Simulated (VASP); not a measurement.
# Mg2C3 (C2/m) in VASP: a series of runs

The runs below take Mg2C3 through single point, with PBEsol.

All numbers are computed with VASP 6.6.1; they aren't measurements. Logs are shortened: lines on timing, memory, paths and dates and some standing lists are left out, and cuts for length are marked.

## (1) The cell of the first run

It takes space group C2/m (No. 12, monoclinic). The conventional cell has a = 4.659 Å, b = 4.491 Å, c = 4.814 Å, α = 90.00°, β = 103.06°, γ = 90.00°. Within 3.4 Å of Mg (site symmetry m) lie 11 C at 2.18 to 3.36 Å and 9 Mg at 2.93 to 3.24 Å. Within 1.8 Å of C (site symmetry m) lie 1 C at 1.32 Å. Within 1.8 Å of C (site symmetry 2/m) lie 2 C at 1.32 Å.

## (2) Single point, PBEsol (9.81 Å³/atom)

Input file INCAR:

```
SYSTEM = Mg2C3
ALGO = Normal ; EDIFF = 1E-6
ENCUT = 840 ; GGA = PS
GGA_COMPAT = .FALSE. ; ISIF = 2
ISMEAR = 0 ; LASPH = .TRUE.
LCHARG = .FALSE. ; LREAL = .FALSE.
LWAVE = .FALSE. ; NBANDS = 24
NELM = 120 ; PREC = Accurate
SIGMA = 0.02
```

Input file KPOINTS:

```
k-points
0
G
  8 8 6
  0 0 0
```

Input file POSCAR:

```
Mg2C3
1.0
    2.3295763271     -2.2457046453      0.0238344236
    2.3295763271      2.2457046453      0.0238344236
   -1.1353941914      0.0000000000      4.6784030108
Mg C
2 3
Direct
    0.8083414704      0.8083414704      0.2029052848
    0.1916585296      0.1916585296      0.7970947152
    0.2958752137      0.2958752137      0.2611372304
    0.7041247863      0.7041247863      0.7388627696
    0.5000000000      0.5000000000      0.5000000000
```

Potentials or basis: VASP PAW PBE potentials, release 64 (Mg_sv, C).

Run with:

```console
cat potpaw_PBE.64/Mg_sv/POTCAR potpaw_PBE.64/C/POTCAR > POTCAR
mpirun -np 1 vasp_std > vasp.out
```

OUTCAR:

```text
SYSTEM = Mg2C3
   EDIFF = 1E-6
   ENCUT = 840
   GGA = PS
   ISIF = 2
   ISMEAR = 0
   LASPH = .TRUE.
   LREAL = .FALSE.
   NELM = 120
   PREC = Accurate

 ion  position               nearest neighbor table
   1  0.808  0.808  0.203-   4 2.18
   2  0.192  0.192  0.797-   3 2.18
   3  0.296  0.296  0.261-   5 1.32   2 2.18
   4  0.704  0.704  0.739-   5 1.32   1 2.18
   5  0.500  0.500  0.500-   3 1.32   4 1.32

  LATTYP: Found a base centered monoclinic cell.
 ALAT       =     4.6593965032
 B/A-ratio  =     0.9639465728
 C/A-ratio  =     1.0332251199
 COS(beta)  =    -0.2258880456

  Lattice vectors:

 A1 = (   2.3295763271,  -2.2457046453,   0.0238344236)
 A2 = (   2.3295763271,   2.2457046453,   0.0238344236)
 A3 = (  -1.1353941914,   0.0000000000,   4.6784030108)

Analysis of symmetry for initial positions (statically):
=====================================================================
 Subroutine PRICEL returns:
 Original cell was already a primitive cell.

 Routine SETGRP: Setting up the symmetry group for a
 base centered monoclinic supercell.

 Subroutine GETGRP returns: Found  4 space group operations
 (whereof  4 operations were pure point group operations)
 out of a pool of  4 trial point group operations.

The static configuration has the point symmetry C_2h.

Analysis of symmetry for dynamics (positions and initial velocities):
=====================================================================
 Subroutine PRICEL returns:
 Original cell was already a primitive cell.

 Routine SETGRP: Setting up the symmetry group for a
 base centered monoclinic supercell.

 Subroutine GETGRP returns: Found  4 space group operations
 (whereof  4 operations were pure point group operations)
 out of a pool of  4 trial point group operations.

The dynamic configuration has the point symmetry C_2h.

 Subroutine INISYM returns: Found  4 space group operations
 (whereof  4 operations are pure point group operations),
 and found     1 'primitive' translations

----------------------------------------------------------------------------------------

                                     Primitive cell

  volume of cell :      49.0721

  direct lattice vectors                    reciprocal lattice vectors
     2.329576327 -2.245704645  0.023834424     0.214099692 -0.222647266  0.051959514
     2.329576327  2.245704645  0.023834424     0.214099692  0.222647266  0.051959514
    -1.135394191  0.000000000  4.678403011    -0.002181489  0.000000000  0.213218730

  length of vectors
     3.235843522  3.235843522  4.814205511     0.313225597  0.313225597  0.213229890

  position of ions in fractional coordinates (direct lattice)
     0.808341470  0.808341470  0.202905285
     0.191658530  0.191658530  0.797094715
     0.295875214  0.295875214  0.261137230
     0.704124786  0.704124786  0.738862770
     0.500000000  0.500000000  0.500000000

  ion indices of the primitive-cell ions
   primitive index   ion index
                 1           1
                 2           2
                 3           3
                 4           4
                 5           5

----------------------------------------------------------------------------------------

 KPOINTS: k-points

Automatic generation of k-mesh.
 Grid dimensions read from file:
 generate k-points for:    8    8    6

 Generating k-lattice:

  Cartesian coordinates                     Fractional coordinates (reciprocal lattice)
     0.026762462 -0.027830908  0.006494939     0.125000000  0.000000000 -0.000000000
     0.026762462  0.027830908  0.006494939     0.000000000  0.125000000 -0.000000000
    -0.000363582  0.000000000  0.035536455     0.000000000  0.000000000  0.166666667

  Length of vectors
     0.039153200  0.039153200  0.035538315

  Shift w.r.t. Gamma in fractional coordinates (k-lattice)
     0.000000000  0.000000000  0.000000000

 Subroutine IBZKPT returns following result:
 ===========================================

 Found    114 irreducible k-points:

 Following reciprocal coordinates:
            Coordinates               Weight
  0.000000  0.000000  0.000000      1.000000
  0.125000  0.000000  0.000000      4.000000
  0.250000  0.000000  0.000000      4.000000
  0.375000 -0.000000  0.000000      4.000000
  0.500000  0.000000  0.000000      2.000000
  0.125000  0.125000  0.000000      2.000000
[... 16 lines left out ...]
  0.125000  0.000000  0.166667      4.000000
  0.250000  0.000000  0.166667      4.000000
 [... further k-points ...]
   k-points           NKPTS =    114   k-points in BZ     NKDIM =    114   number of bands    NBANDS=     24
   number of dos      NEDOS =    301   number of ions     NIONS =      5
   total plane-waves  NPLWV =  49152
   dimension x,y,z NGX =    32 NGY =   32 NGZ =   48
   dimension x,y,z NGXF=    64 NGYF=   64 NGZF=   96
   ions per type =               2   3
   NGX,Y,Z   is equivalent  to a cutoff of  16.44, 16.44, 16.58 a.u.
   NGXF,Y,Z  is equivalent  to a cutoff of  32.88, 32.88, 33.15 a.u.
 SYSTEM =  Mg2C3
   PREC   = accura    normal or accurate (medium, high low for compatibility)
   ISTART =      0    job   : 0-new  1-cont  2-samecut
   ICHARG =      2    charge: 1-file 2-atom 10-const
   ISPIN  =      1    spin polarized calculation?
   LNONCOLLINEAR =      F non collinear calculations
   LSORBIT =      F    spin-orbit coupling
   LASPH  =      T    aspherical Exc in radial PAW
   ENCUT  =  840.0 eV  61.74 Ry    7.86 a.u.   7.65  7.65 11.38*2*pi/ulx,y,z
   NELM   =    120;   NELMIN=  2; NELMDL= -5     # of ELM steps
   EDIFF  = 0.1E-05   stopping-criterion for ELM
   LREAL  =      F    real-space projection
   EDIFFG = 0.1E-04   stopping-criterion for IOM
   NSW    =      0    number of steps for IOM
   IBRION =     -1    ionic relax: 0-MD 1-quasi-New 2-CG
   NFREE  =      0    steps in history (QN), initial steepest desc. (CG)
   ISIF   =      2    stress and relaxation
   ISYM   =      2    0-nonsym 1-usesym 2-fastsym
   POTIM  = 0.5000    time-step for ionic-motion
   TEBEG  =    0.0;   TEEND  =   0.0 temperature during run
   PSTRESS=    0.0 pullay stress
   NELECT =      32.0000    total number of electrons
   NUPDOWN=      -1.0000    fix difference up-down
   EMIN   =  10.00;   EMAX   =-10.00  energy-range for DOS
   EFERMI =   0.00;   METHOD = LEGACY
   ISMEAR =     0;   SIGMA  =   0.02  broadening in eV -4-tet -1-fermi 0-gaus
   EFERMI_NEDOS =   21; number of points for ismear=-14 and -15
   IALGO  =     38    algorithm
   IMIX   =      4    mixing-type and parameters
     AMIX     =   0.40;   BMIX     =  1.00
     AMIX_MAG =   1.60;   BMIX_MAG =  1.00
  volume/ion in A,a.u.               =       9.81        66.23
  Fermi-wavevector in a.u.,A,eV,Ry     =   1.419646  2.682742 27.421113  2.015395
  Thomas-Fermi vector in A             =   2.540645
   LORBIT       =      0    0 simple, 1 ext, 2 COOP (PROOUT), +10 PAW based schemes
   GGA     = PS    functional components
   LHFCALC =     F    Hartree Fock is set to
   AEXX    =    0.0000 exact exchange contribution
   IVDW    =     0    specifies the selected vdW correction
   LEPSILON=     F    determine dielectric tensor
   LRPA    =     F    only Hartree local field effects (RPA)
 non-spin polarized calculation
 Gauss-broadening in eV      SIGMA  =   0.02
  energy-cutoff  :      840.00
  volume of cell :       49.07
 maximum number of plane-waves:      2741
   NGX = 15   NGY = 15   NGZ = 23

 number of electron      32.0000003 magnetization

 Free energy of the ion-electron system (eV)
  ---------------------------------------------------
  ext. energy  EPLUGINS =         0.00000000
  ---------------------------------------------------
  free energy    TOTEN  =       -31.16005383 eV

  energy without entropy =      -31.16005383  energy(sigma->0) =      -31.16005383

 E-fermi :   5.1979     XC(G=0): -11.2473

 val. band max:        5.0515633849   @ k =   0.1250   0.1250   0.3333
 cond. band min:       6.8103434286   @ k =   0.5000   0.5000   0.0000
 fundamental gap:      1.7587800436
 Fermi energy:         5.1979457457

 k-point     1 :       0.0000    0.0000    0.0000
  band No.  band energies     occupation
      1     -69.3307      2.00000
      2     -69.3236      2.00000
      3     -36.3343      2.00000
      4     -36.2918      2.00000
      5     -36.2858      2.00000
      6     -36.2660      2.00000
[... 16 lines left out ...]
     23      15.3516      0.00000
     24      16.2718      0.00000

 k-point     2 :       0.1250    0.0000    0.0000
  band No.  band energies     occupation
      1     -69.3304      2.00000
      2     -69.3237      2.00000
      3     -36.3332      2.00000
      4     -36.2940      2.00000
      5     -36.2856      2.00000
      6     -36.2686      2.00000
[... 16 lines left out ...]
     23      14.9697      0.00000
     24      16.2571      0.00000

 k-point     3 :       0.2500    0.0000    0.0000
  band No.  band energies     occupation
      1     -69.3293      2.00000
      2     -69.3240      2.00000
      3     -36.3308      2.00000
      4     -36.2984      2.00000
      5     -36.2860      2.00000
      6     -36.2743      2.00000
[... 16 lines left out ...]
     23      14.7497      0.00000
     24      16.2144      0.00000

 k-point     4 :       0.3750   -0.0000    0.0000
  band No.  band energies     occupation
      1     -69.3279      2.00000
      2     -69.3247      2.00000
      3     -36.3287      2.00000
      4     -36.3018      2.00000
      5     -36.2873      2.00000
      6     -36.2803      2.00000
[... 16 lines left out ...]
     23      14.8610      0.00000
     24      16.1241      0.00000

 k-point     5 :       0.5000    0.0000    0.0000
  band No.  band energies     occupation
      1     -69.3272      2.00000
      2     -69.3252      2.00000
      3     -36.3281      2.00000
      4     -36.3027      2.00000
      5     -36.2881      2.00000
      6     -36.2829      2.00000
[... 16 lines left out ...]
     23      14.8555      0.00000
     24      15.8107      0.00000

 k-point     6 :       0.1250    0.1250    0.0000
  band No.  band energies     occupation
      1     -69.3300      2.00000
      2     -69.3237      2.00000
      3     -36.3321      2.00000
      4     -36.2949      2.00000
      5     -36.2834      2.00000
      6     -36.2713      2.00000
[... 16 lines left out ...]
     23      13.9357      0.00000
     24      16.3418      0.00000
[... 379 lines left out ...]
 k-point    21 :       0.5000    0.5000    0.0000
  band No.  band energies     occupation
      1     -69.3255      2.00000
      2     -69.3250      2.00000
      3     -36.3185      2.00000
      4     -36.3055      2.00000
      5     -36.3010      2.00000
      6     -36.2815      2.00000
[... 16 lines left out ...]
     23      16.7889      0.00000
     24      18.3329      0.00000

 k-point    22 :       0.0000    0.0000    0.1667
  band No.  band energies     occupation
      1     -69.3304      2.00000
      2     -69.3238      2.00000
      3     -36.3320      2.00000
      4     -36.2949      2.00000
      5     -36.2839      2.00000
      6     -36.2671      2.00000
[... 16 lines left out ...]
     23      14.8137      0.00000
     24      16.4957      0.00000

 k-point    23 :       0.1250    0.0000    0.1667
  band No.  band energies     occupation
      1     -69.3299      2.00000
      2     -69.3241      2.00000
      3     -36.3303      2.00000
      4     -36.2956      2.00000
      5     -36.2847      2.00000
      6     -36.2707      2.00000
[... 16 lines left out ...]
     23      14.7782      0.00000
     24      16.6196      0.00000

 k-point    24 :       0.2500    0.0000    0.1667
  band No.  band energies     occupation
      1     -69.3288      2.00000
      2     -69.3246      2.00000
      3     -36.3282      2.00000
      4     -36.2995      2.00000
      5     -36.2851      2.00000
      6     -36.2765      2.00000
[... 16 lines left out ...]
     23      15.3333      0.00000
     24      15.9792      0.00000

 [... further k-points ...]

------------------------ aborting loop because EDIFF is reached ----------------------------------------

  FORCE on cell =-STRESS in cart. coord.  units (eV):
  Direction    XX          YY          ZZ          XY          YZ          ZX
  --------------------------------------------------------------------------------------
  -------------------------------------------------------------------------------------
  Total        3.9342394      3.9196622      3.9612904      0.0000000      0.0000000      0.0300533
  in kB      128.4508967    127.9749605    129.3340973      0.0000000      0.0000000      0.9812250
  external PRESSURE =     128.5866515 kB  Pullay stress =       0.0000000 kB

 VOLUME and BASIS-vectors are now :
 -----------------------------------------------------------------------------
  energy-cutoff  :      840.00
  volume of cell :       49.07
      direct lattice vectors                 reciprocal lattice vectors
     2.329576327 -2.245704645  0.023834424     0.214099692 -0.222647266  0.051959514
     2.329576327  2.245704645  0.023834424     0.214099692  0.222647266  0.051959514
    -1.135394191  0.000000000  4.678403011    -0.002181489  0.000000000  0.213218730

 POSITION                                       TOTAL-FORCE (eV/Angst)
 -----------------------------------------------------------------------------------
      3.53581      0.00000      0.98781         0.009419      0.000000      0.003671
     -0.01205      0.00000      3.73827        -0.009419      0.000000     -0.003671
      1.08203      0.00000      1.23581        -0.017193      0.000000     -0.022049
      2.44172      0.00000      3.49026         0.017193      0.000000      0.022049
      1.76188      0.00000      2.36304        -0.000000      0.000000     -0.000000
 -----------------------------------------------------------------------------------
    total drift:                               -0.000000     -0.000000      0.000000

  FREE ENERGIE OF THE ION-ELECTRON SYSTEM (eV)
  ---------------------------------------------------
  free  energy   TOTEN  =       -31.1600538275 eV

  energy  without entropy=      -31.1600538275  energy(sigma->0) =      -31.16005383
```

Wall time 2.6 min (1 thread of AMD EPYC 7R13 (Zen 3), shared host); peak memory 0.32 GiB.

Results:

```
Free energy            : -31.1601 eV
Pressure               : 12.9 GPa
Largest force          : 0.028 eV/Å
Band gap on the k mesh : 1.76 eV (least direct gap 2.65 eV)
```

Forces on the atoms (eV/Å):
```
Mg   0.009  0.000  0.004
Mg  -0.009  0.000 -0.004
C   -0.017  0.000 -0.022
C    0.017  0.000  0.022
C    0.000  0.000  0.000
```

Levels at points of the mesh, in eV from the valence-band top:
```
           k point  band 13  band 14  band 15  band 16  band 17  band 18  band 19  band 20
(0.00, 0.00, 0.00)    -3.33    -2.85    -1.57    -0.76     3.81     4.04     4.37     7.97
(0.50, 0.00, 0.00)    -4.90    -3.30    -3.12    -0.18     2.89     4.98     7.02     7.53
(0.50, 0.50, 0.00)    -5.55    -3.76    -2.42    -1.23     1.76     2.41     3.41     5.76
(0.00, 0.00, 0.50)    -3.78    -3.52    -0.98    -0.02     3.18     3.38     5.12     5.98
(0.50, 0.00, 0.50)    -4.12    -3.07    -1.23    -0.28     2.38     3.86     6.40     7.42
(0.50, 0.50, 0.50)    -5.24    -3.97    -3.13    -2.19     2.23     4.15     5.82     7.50
```

Caveat: the cell stands under pressure; the PAW data sets were made with another functional, which shifts forces and pressure a little. A k mesh can miss the band edges.

## (3) Single point, PBEsol

This run uses another cell than the first one, of 9.68 Å³/atom.

Input file INCAR:

```
PREC = Accurate
ENCUT = 840
EDIFF = 1E-6
ISMEAR = 0
SIGMA = 0.02
LREAL = F
LASPH = T
NELM = 120
ALGO = Normal
ISIF = 2
LWAVE = F
LCHARG = F
GGA = PS
NBANDS = 24
GGA_COMPAT = F
```

Input file KPOINTS:

```
Automatic mesh
0
Gamma
  8 8 6
```

Input file POSCAR:

```
Mg2C3
1.0
    2.3209674907     -2.2345697209      0.0270060489
    2.3209674907      2.2345697209      0.0270060489
   -1.1246700009      0.0000000000      4.6550800835
Mg C
2 3
Direct
    0.8085210375      0.8085210375      0.2034758023
    0.1914789625      0.1914789625      0.7965241977
    0.2952003181      0.2952003181      0.2609681843
    0.7047996819      0.7047996819      0.7390318157
    0.5000000000      0.5000000000      0.5000000000
```

Potentials or basis: VASP PAW PBE potentials, release 64 (Mg_sv, C).

Run with:

```console
cat potpaw_PBE.64/Mg_sv/POTCAR potpaw_PBE.64/C/POTCAR > POTCAR
mpirun -np 1 vasp_std > vasp.out
```

Run time: 3.3 min. Hardware: 1 thread of Intel Xeon Platinum 8259CL at 2.50GHz (Skylake/Cascade Lake), shared host; peak memory 0.34 GiB.

It converged, with:

- Free energy: -31.1023 eV
- Pressure: 15.1 GPa
- Largest force: 0.033 eV/Å
- Band gap on the k mesh: 1.77 eV (least direct gap 2.70 eV)

Forces on the atoms (eV/Å):
```
Mg   0.006  0.000 -0.002
Mg  -0.006  0.000  0.002
C   -0.019  0.000 -0.027
C    0.019  0.000  0.027
C    0.000  0.000  0.000
```

Stress tensor (GPa, compression positive):
```
15.07  0.00  0.11
 0.00 15.02  0.00
 0.11  0.00 15.20
```

Levels at points of the mesh, in eV from the valence-band top:
| k point | band 13 | band 14 | band 15 | band 16 | band 17 | band 18 | band 19 | band 20 |
| --- | --- | --- | --- | --- | --- | --- | --- | --- |
| (0.00, 0.00, 0.00) | -3.34 | -2.84 | -1.59 | -0.78 | 3.84 | 4.03 | 4.50 | 8.01 |
| (0.50, 0.00, 0.00) | -4.92 | -3.32 | -3.12 | -0.20 | 2.87 | 5.03 | 7.13 | 7.64 |
| (0.50, 0.50, 0.00) | -5.58 | -3.77 | -2.42 | -1.23 | 1.77 | 2.46 | 3.45 | 5.79 |
| (0.00, 0.00, 0.50) | -3.78 | -3.53 | -0.98 | -0.04 | 3.18 | 3.36 | 5.26 | 6.01 |
| (0.50, 0.00, 0.50) | -4.14 | -3.07 | -1.21 | -0.29 | 2.41 | 3.85 | 6.48 | 7.52 |
| (0.50, 0.50, 0.50) | -5.26 | -3.98 | -3.16 | -2.22 | 2.26 | 4.25 | 5.87 | 7.62 |

Caveat: the cell stands under pressure; the PAW data sets were made with another functional, which shifts forces and pressure a little. A k mesh can miss the band edges.
